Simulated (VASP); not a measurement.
A run of VASP 6.6.1:

INCAR

```
  ALGO = Normal
  EDIFF = 1E-6
  ENCUT = 500
  GGA = PS
  GGA_COMPAT = F
  ISIF = 2
  ISMEAR = 0
  IVDW = 12
  LASPH = T
  LCHARG = T
  LELF = T
  LREAL = F
  LVHAR = T
  LWAVE = F
  NBANDS = 10
  NELM = 120
  PREC = Accurate
  SIGMA = 0.1
```

File KPOINTS:

```
k-points
0
Gamma
  22 22 22
```

The input POSCAR:

```
Na
1.0
   -1.4896154334      1.4896154334      1.4896154334
    1.4896154334     -1.4896154334      1.4896154334
    1.4896154334      1.4896154334     -1.4896154334
Na
1
Direct
    0.0000000000      0.0000000000      0.0000000000
```

Potentials or basis: VASP PAW PBE potentials, release 64 (Na_pv).

Command:

```sh
$ cat potpaw_PBE.64/Na_pv/POTCAR > POTCAR
$ mpirun -np 1 vasp_std > vasp.out
```

Hardware: 1 thread of Intel Xeon 8481C (shared host).

Question: How long does it take, and how much memory?

Answer: It took 23 s on 1 thread of Intel Xeon 8481C, with other jobs on the host, peak memory 0.16 GiB. Counts: scf iterations 9, k points 328.
